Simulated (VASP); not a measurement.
Wanted: the native input for a VASP 6.6.1 run.

```
Task                   : single point
Functional             : PBE
Potentials or basis    : VASP PAW PBE potentials, release 64 (Sn_d, Se)
Cutoff                 : 520 eV
k mesh                 : 12 × 12 × 1
Occupations            : fermi-dirac, width 0.02 eV
Spin                   : no spin polarisation
Dipole correction      : yes
Further INCAR settings : ALGO = Normal; EDIFF = 1e-07; NBANDS = 20
```

The structure of SnSe2 lies in POSCAR:

```
SnSe2
1.0
    3.7584894538      0.0000000000      0.0000000000
   -1.8792447269      3.2549473468      0.0000000000
    0.0000000000      0.0000000000     30.0650267632
Sn Se
1 2
Direct
    0.0000000000      0.0000000000      0.2993511388
    0.3333333333      0.6666666667      0.3524903192
    0.6666666667      0.3333333333      0.2462119584
```

This cell differs from its parent crystal: strain -2.0%.

The input as run:

INCAR

```
SYSTEM = SnSe2
PREC = Accurate
ENCUT = 520
EDIFF = 1E-7
ISMEAR = -1
SIGMA = 0.02
LREAL = .FALSE.
LASPH = .TRUE.
NELM = 80
ALGO = Normal
ISIF = 2
LWAVE = .FALSE.
LCHARG = .TRUE.
LDIPOL = .TRUE.
IDIPOL = 3
DIPOL = 0.5 0.5 0.299
GGA = PE
LELF = .TRUE.
LVHAR = .TRUE.
LVACPOTAV = .TRUE.
NBANDS = 20
```

KPOINTS

```
regular mesh
0
G
  12 12 1
  0 0 0
```

Potentials or basis: VASP PAW PBE potentials, release 64 (Sn_d, Se).

Launch:

```bash
$ cat potpaw_PBE.64/Sn_d/POTCAR potpaw_PBE.64/Se/POTCAR > POTCAR
$ mpirun -np 1 vasp_std > vasp.out
```

Results of the run:

| Property | Result |
| --- | --- |
| Largest force | 0.348 eV/Å |
| Band gap on the k mesh | 0.76 eV (least direct gap 1.16 eV) |
| Ionisation potential of the upper face | 5.85 eV |

Caveat: the cell differs from its parent crystal (strain -2.0%); spin-orbit coupling is left out, which moves the levels of the heavy elements.

Wall time 4.7 min on 1 thread of Intel(R) Xeon(R) Platinum 8259CL CPU @ 2.50GHz (Skylake/Cascade Lake), with other jobs on the host, peak memory 0.5 GiB.
